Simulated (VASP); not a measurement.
Wanted: the native input for a VASP 6.6.1 run.

| Item | Value |
| --- | --- |
| Task | relaxation of cell and atoms |
| Functional | PBE |
| Potentials or basis | VASP PAW PBE potentials, release 64 (Be, Te) |
| Cutoff | 600 eV |
| k mesh | 5 × 5 × 3 |
| Occupations | gaussian, width 0.2 eV |
| Spin | no spin polarisation |
| Dipole correction | no |
| Further INCAR settings | ALGO = Normal; EDIFF = 1e-07; IBRION = 2; EDIFFG = -0.08; NSW = 36; ISIF = 3 |

The structure of Be7Te lies in POSCAR:

```
Be7Te
1.0
    3.9600000000      0.0000000000      0.0000000000
   -1.9800000000      3.4294606000      0.0000000000
    0.0000000000      0.0000000000      6.7000000000
Be Te
7 1
Direct
    0.3333000000      0.3333000000      0.2670000000
    0.3333333300      0.6666666700      0.5280000000
    0.0000000000      0.6667000000      0.2670000000
    0.6667000000      0.0000000000      0.2670000000
    0.0000000000      0.3333000000      0.0000000000
    0.6667000000      0.6667000000      0.0000000000
    0.3333000000      0.0000000000      0.0000000000
    0.0000000000      0.0000000000      0.6500000000
```

The input as run:

INCAR

```
SYSTEM = Be7Te
ALGO = Normal
EDIFF = 1E-7
EDIFFG = -0.08
ENCUT = 600
GGA = PE
IBRION = 2
ISIF = 3
ISMEAR = 0
LASPH = .True.
LCHARG = .False.
LREAL = .False.
LWAVE = .False.
NELM = 60
NSW = 36
PREC = Accurate
SIGMA = 0.2
```

KPOINTS

```
k-points
0
Gamma
  5 5 3
  0 0 0
```

Potentials or basis: VASP PAW PBE potentials, release 64 (Be, Te).

The run is started by

```bash
$ cat potpaw_PBE.64/Be/POTCAR potpaw_PBE.64/Te/POTCAR > POTCAR
$ mpirun -np 1 vasp_std > vasp.out
```

Results of the run:

```yaml
Relaxed_volume: 11.68 Å³/atom
Relaxed_cell: a = 3.850 Å, b = 3.850 Å, c = 7.280 Å, α = 90.00°, β = 90.00°, γ = 120.00°
Space_group_after_relaxing_to_0.1_Å: P3 (No. 143)
Energy_gained_by_relaxing: 56.6 meV/atom
Ionic_steps: 6
Pressure_after_relaxing: -0.9 GPa
Largest_force_after_relaxing: 0.078 eV/Å
Band_gap_on_the_k_mesh: zero (bands 10 and 11 overlap by 0.72 eV)
```

Caveat: the k points lie up to 0.38 Å⁻¹ apart in the final cell, too coarse for converged energies and pressures of a metal; semilocal functionals underestimate gaps, and a narrow one can read as zero; spin-orbit coupling is left out, which moves the levels of the heavy elements; the relaxation stopped at a loose force limit of 0.08 eV/Å, so its end isn't a converged minimum.

It took 73 s on 1 thread of Intel(R) Xeon(R) Platinum 8488C (Sapphire Rapids), on a shared host, peak memory 0.24 GiB.
